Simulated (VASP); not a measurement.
# Al in VASP: settings compared

Aim: see how the results for Al move with the level of theory and the settings. Levels: r2SCAN, PBEsol-based screened hybrid with 25 % exact exchange. Tasks: single point.

Program: VASP 6.6.1. These are calculated values, not measurements. Logs are shortened: lines on timing, memory, paths and dates and some standing lists are left out, and cuts for length are marked.

## 1. The cell of the first run

The typed cell holds 1 atom: a = 2.839 Å, b = 2.840 Å, c = 2.869 Å, α = 60.19°, β = 62.21°, γ = 59.49°.

## 2. Single point, r2SCAN

Input file POSCAR:

```
Al
1.0
   -0.0204552100      1.9706540500      2.0438328400
    2.0026569100      0.0099662700      2.0134113600
    2.0592944800      1.9968701300     -0.0466712900
Al
1
Direct
    0.0000000000      0.0000000000      0.0000000000
```

Input file INCAR.step1:

```
SYSTEM = Al
PREC = Accurate
ENCUT = 520
ISMEAR = -1
SIGMA = 0.05
LREAL = .False.
LASPH = .True.
NELM = 80
NBANDS = 8
GGA = PE
ALGO = Normal
EDIFF = 1E-4
LWAVE = .True.
LCHARG = .False.
```

Input file INCAR.step2:

```
SYSTEM = Al
PREC = Accurate
ENCUT = 520
EDIFF = 1E-7
ISMEAR = -1
SIGMA = 0.05
LREAL = .False.
LASPH = .True.
NELM = 80
ALGO = Normal
ISIF = 2
LWAVE = .False.
LCHARG = .False.
METAGGA = R2SCAN
LMIXTAU = .True.
NBANDS = 8
ISTART = 1
```

Input file KPOINTS:

```
regular mesh
0
Gamma
  13 13 12
  0 0 0
```

Potentials or basis: VASP PAW PBE potentials, release 64 (Al).

On the command line:

```console
$ cat potpaw_PBE.64/Al/POTCAR > POTCAR
$ cp INCAR.step1 INCAR
$ mpirun -np 1 vasp_std > vasp.out
$ cp INCAR.step2 INCAR
$ mpirun -np 1 vasp_std > vasp.out
```

OUTCAR:

```text
SYSTEM = Al
   PREC = Accurate
   ENCUT = 520
   EDIFF = 1E-7
   ISMEAR = -1
   LREAL = .False.
   LASPH = .True.
   NELM = 80
   ISIF = 2
   METAGGA = R2SCAN
   ISTART = 1

 ion  position               nearest neighbor table
   1  0.000  0.000  0.000-

  LATTYP: Found a triclinic cell.
 ALAT       =     4.8932994550
 B/A-ratio  =     0.9921520640
 C/A-ratio  =     1.5454074236
 COS(alpha) =     0.0035236391
 COS(beta)  =     0.5577824530
 COS(gamma) =     0.8268074114

  Lattice vectors:

 A1 = (  -4.0257690300,   1.9507215100,  -1.9829898800)
 A2 = (  -1.9664745500,   3.9475916400,  -2.0296611700)
 A3 = (  -6.1212458700,  -4.0037065300,  -1.9200687800)

Analysis of symmetry for initial positions (statically):
=====================================================================
 Subroutine PRICEL returns:
 Original cell was already a primitive cell.

 Routine SETGRP: Setting up the symmetry group for a
 triclinic supercell.

 Subroutine GETGRP returns: Found  2 space group operations
 (whereof  2 operations were pure point group operations)
 out of a pool of  2 trial point group operations.

The static configuration has the point symmetry S_2 .

Analysis of symmetry for dynamics (positions and initial velocities):
=====================================================================
 Subroutine PRICEL returns:
 Original cell was already a primitive cell.

 Routine SETGRP: Setting up the symmetry group for a
 triclinic supercell.

 Subroutine GETGRP returns: Found  2 space group operations
 (whereof  2 operations were pure point group operations)
 out of a pool of  2 trial point group operations.

The dynamic configuration has the point symmetry S_2 .

 Subroutine INISYM returns: Found  2 space group operations
 (whereof  2 operations are pure point group operations),
 and found     1 'primitive' translations

----------------------------------------------------------------------------------------

                                     Primitive cell

  volume of cell :      16.5686

  direct lattice vectors                    reciprocal lattice vectors
    -0.020455210  1.970654050  2.043832840    -0.242686930  0.255885821  0.240124020
     2.002656910  0.009966270  2.013411360     0.251876327 -0.253968071  0.247395668
     2.059294480  1.996870130 -0.046671290     0.238243693  0.249524832 -0.238206270

  length of vectors
     2.839216173  2.839816778  2.868860798     0.426654479  0.434909280  0.419243278

  position of ions in fractional coordinates (direct lattice)
     0.000000000  0.000000000  0.000000000

  ion indices of the primitive-cell ions
   primitive index   ion index
                 1           1

----------------------------------------------------------------------------------------

 KPOINTS: regular mesh

Automatic generation of k-mesh.
 Grid dimensions read from file:
 generate k-points for:   13   13   12

 Generating k-lattice:

  Cartesian coordinates                     Fractional coordinates (reciprocal lattice)
    -0.018668225  0.019683525  0.018471078     0.076923077  0.000000000 -0.000000000
     0.019375102 -0.019536005  0.019030436    -0.000000000  0.076923077 -0.000000000
     0.019853641  0.020793736 -0.019850522     0.000000000  0.000000000  0.083333333

  Length of vectors
     0.032819575  0.033454560  0.034936940

  Shift w.r.t. Gamma in fractional coordinates (k-lattice)
     0.000000000  0.000000000  0.000000000

 Subroutine IBZKPT returns following result:
 ===========================================

 Found   1015 irreducible k-points:

 Following reciprocal coordinates:
            Coordinates               Weight
  0.000000  0.000000  0.000000      1.000000
  0.076923  0.000000  0.000000      2.000000
  0.153846  0.000000  0.000000      2.000000
  0.230769  0.000000 -0.000000      2.000000
  0.307692  0.000000  0.000000      2.000000
  0.384615 -0.000000 -0.000000      2.000000
[... 16 lines left out ...]
  0.153846  0.153846  0.000000      2.000000
  0.230769  0.153846 -0.000000      2.000000
 [... further k-points ...]
   k-points           NKPTS =   1015   k-points in BZ     NKDIM =   1015   number of bands    NBANDS=      8
   number of dos      NEDOS =    301   number of ions     NIONS =      1
   total plane-waves  NPLWV =  13824
   dimension x,y,z NGX =    24 NGY =   24 NGZ =   24
   dimension x,y,z NGXF=    48 NGYF=   48 NGZF=   48
   ions per type =               1
   NGX,Y,Z   is equivalent  to a cutoff of  14.05, 14.05, 13.91 a.u.
   NGXF,Y,Z  is equivalent  to a cutoff of  28.11, 28.10, 27.82 a.u.
 SYSTEM =  Al
   PREC   = accura    normal or accurate (medium, high low for compatibility)
   ISTART =      1    job   : 0-new  1-cont  2-samecut
   ICHARG =      0    charge: 1-file 2-atom 10-const
   ISPIN  =      1    spin polarized calculation?
   LNONCOLLINEAR =      F non collinear calculations
   LSORBIT =      F    spin-orbit coupling
   LASPH  =      T    aspherical Exc in radial PAW
   ENCUT  =  520.0 eV  38.22 Ry    6.18 a.u.   5.28  5.28  5.33*2*pi/ulx,y,z
   NELM   =     80;   NELMIN=  2; NELMDL=  0     # of ELM steps
   EDIFF  = 0.1E-06   stopping-criterion for ELM
   LREAL  =      F    real-space projection
   EDIFFG = 0.1E-05   stopping-criterion for IOM
   NSW    =      0    number of steps for IOM
   IBRION =     -1    ionic relax: 0-MD 1-quasi-New 2-CG
   NFREE  =      0    steps in history (QN), initial steepest desc. (CG)
   ISIF   =      2    stress and relaxation
   ISYM   =      2    0-nonsym 1-usesym 2-fastsym
   POTIM  = 0.5000    time-step for ionic-motion
   TEBEG  =    0.0;   TEEND  =   0.0 temperature during run
   PSTRESS=    0.0 pullay stress
   NELECT =       3.0000    total number of electrons
   NUPDOWN=      -1.0000    fix difference up-down
   EMIN   =  10.00;   EMAX   =-10.00  energy-range for DOS
   EFERMI =   0.00;   METHOD = LEGACY
   ISMEAR =    -1;   SIGMA  =   0.05  broadening in eV -4-tet -1-fermi 0-gaus
   EFERMI_NEDOS =   21; number of points for ismear=-14 and -15
   IALGO  =     38    algorithm
   IMIX   =      4    mixing-type and parameters
     AMIX     =   0.40;   BMIX     =  1.00
     AMIX_MAG =   1.60;   BMIX_MAG =  1.00
  volume/ion in A,a.u.               =      16.57       111.81
  Fermi-wavevector in a.u.,A,eV,Ry     =   0.926161  1.750191 11.670728  0.857774
  Thomas-Fermi vector in A             =   2.052094
   LORBIT       =      0    0 simple, 1 ext, 2 COOP (PROOUT), +10 PAW based schemes
   METAGGA = R2SCAN    functional components
   LHFCALC =     F    Hartree Fock is set to
   AEXX    =    0.0000 exact exchange contribution
   IVDW    =     0    specifies the selected vdW correction
   LEPSILON=     F    determine dielectric tensor
   LRPA    =     F    only Hartree local field effects (RPA)
 non-spin polarized calculation
  energy-cutoff  :      520.00
  volume of cell :       16.57
 maximum number of plane-waves:       459
 NGX is ok and might be reduce to    24

 number of electron       3.0000000 magnetization

 Free energy of the ion-electron system (eV)
  ---------------------------------------------------
  ext. energy  EPLUGINS =         0.00000000
  ---------------------------------------------------
  free energy    TOTEN  =        -6.72304045 eV

  energy without entropy =       -6.71979976  energy(sigma->0) =       -6.72142011

 E-fermi :   7.9806     XC(G=0): -10.8907

 val. band max:        7.9789397414   @ k =  -0.4615   0.3846   0.2500
 cond. band min:       7.9820142765   @ k =  -0.3077   0.4615   0.1667
 fundamental gap:      0.0030745351
 Fermi energy:         7.9805832651

 k-point     1 :       0.0000    0.0000    0.0000
  band No.  band energies     occupation
      1      -3.8365      2.00000
      2      20.4643      0.00000
      3      21.5363      0.00000
      4      21.8458      0.00000
      5      22.2331      0.00000
      6      23.1396      0.00000
      7      23.8579      0.00000
      8      25.5865      0.00000

 k-point     2 :       0.0769    0.0000    0.0000
  band No.  band energies     occupation
      1      -3.6670      2.00000
      2      18.6465      0.00000
      3      20.4673      0.00000
      4      21.2893      0.00000
      5      22.9157      0.00000
      6      24.0174      0.00000
      7      24.6191      0.00000
      8      27.0150      0.00000

 k-point     3 :       0.1538    0.0000    0.0000
  band No.  band energies     occupation
      1      -3.1597      2.00000
      2      15.4279      0.00000
      3      19.8477      0.00000
      4      20.5527      0.00000
      5      23.4842      0.00000
      6      24.6126      0.00000
      7      25.1022      0.00000
      8      26.5096      0.00000

 k-point     4 :       0.2308    0.0000   -0.0000
  band No.  band energies     occupation
      1      -2.3180      2.00000
      2      12.2811      0.00000
      3      19.4797      0.00000
      4      20.0007      0.00000
      5      23.3444      0.00000
      6      23.6979      0.00000
      7      24.3702      0.00000
      8      26.6606      0.00000

 k-point     5 :       0.3077    0.0000    0.0000
  band No.  band energies     occupation
      1      -1.1478      2.00000
      2       9.3485      0.00000
      3      19.3724      0.00000
      4      19.7028      0.00000
      5      22.3616      0.00000
      6      22.9425      0.00000
      7      23.2889      0.00000
      8      26.9424      0.00000
[... 177 lines left out ...]
 k-point    22 :       0.0769    0.1538    0.0000
  band No.  band energies     occupation
      1      -3.2120      2.00000
      2      17.3075      0.00000
      3      18.4166      0.00000
      4      20.1723      0.00000
      5      22.8968      0.00000
      6      23.4326      0.00000
      7      24.9681      0.00000
      8      26.2438      0.00000

 k-point    23 :       0.1538    0.1538    0.0000
  band No.  band energies     occupation
      1      -2.9531      2.00000
      2      17.3204      0.00000
      3      18.1464      0.00000
      4      18.4581      0.00000
      5      21.2767      0.00000
      6      21.6450      0.00000
      7      27.2362      0.00000
      8      27.9348      0.00000

 k-point    24 :       0.2308    0.1538   -0.0000
  band No.  band energies     occupation
      1      -2.3584      2.00000
      2      14.9357      0.00000
      3      16.9779      0.00000
      4      18.6036      0.00000
      5      19.4376      0.00000
      6      22.3367      0.00000
      7      28.2155      0.00000
      8      28.9141      0.00000

 [... further k-points ...]

------------------------ aborting loop because EDIFF is reached ----------------------------------------

  FORCE on cell =-STRESS in cart. coord.  units (eV):
  Direction    XX          YY          ZZ          XY          YZ          ZX
  --------------------------------------------------------------------------------------
  -------------------------------------------------------------------------------------
  Total       -0.3875276     -0.2573146     -0.4516943     -0.0432839      0.1475637      0.1085573
  in kB      -37.4737357    -24.8822000    -43.6786310     -4.1855343     14.2693398     10.4974402
  external PRESSURE =     -35.3448556 kB  Pullay stress =       0.0000000 kB

 VOLUME and BASIS-vectors are now :
 -----------------------------------------------------------------------------
  energy-cutoff  :      520.00
  volume of cell :       16.57
      direct lattice vectors                 reciprocal lattice vectors
    -0.020455210  1.970654050  2.043832840    -0.242686930  0.255885821  0.240124020
     2.002656910  0.009966270  2.013411360     0.251876327 -0.253968071  0.247395668
     2.059294480  1.996870130 -0.046671290     0.238243693  0.249524832 -0.238206270

 POSITION                                       TOTAL-FORCE (eV/Angst)
 -----------------------------------------------------------------------------------
      0.00000      0.00000      0.00000         0.000000      0.000000      0.000000
 -----------------------------------------------------------------------------------
    total drift:                                0.000000     -0.000000     -0.000000

  FREE ENERGIE OF THE ION-ELECTRON SYSTEM (eV)
  ---------------------------------------------------
  free  energy   TOTEN  =        -6.7230404500 eV

  energy  without entropy=       -6.7197997625  energy(sigma->0) =       -6.72142011
```

Run time: 3.8 min. Hardware: 1 thread of Intel Xeon Platinum 8488C (Sapphire Rapids), shared host; peak memory 0.22 GiB.

What came out:

| Property | Result |
| --- | --- |
| Free energy | -6.7230 eV |
| Pressure | -3.5 GPa |
| Band gap on the k mesh | zero (an odd number of electrons rules out a gap without spin polarisation) |

Stress tensor (GPa, compression positive):
```
-3.75 -0.42  1.05
-0.42 -2.49  1.43
 1.05  1.43 -4.37
```

Levels at points of the mesh, in eV from the Fermi level:
| k point | band 1 | band 2 | band 3 | band 4 |
| --- | --- | --- | --- | --- |
| (0.00, 0.00, 0.00) | -11.82 | 12.48 | 13.56 | 13.87 |
| (0.00, 0.00, 0.50) | -5.16 | -4.93 | 12.20 | 12.47 |

Caveat: the cell stands under tension; the PAW data sets were made with another functional, which shifts forces and pressure a little.

(Continued in part 2 of 2.)

The gap in the log of VASP goes by the Fermi energy; the results here count the filled bands.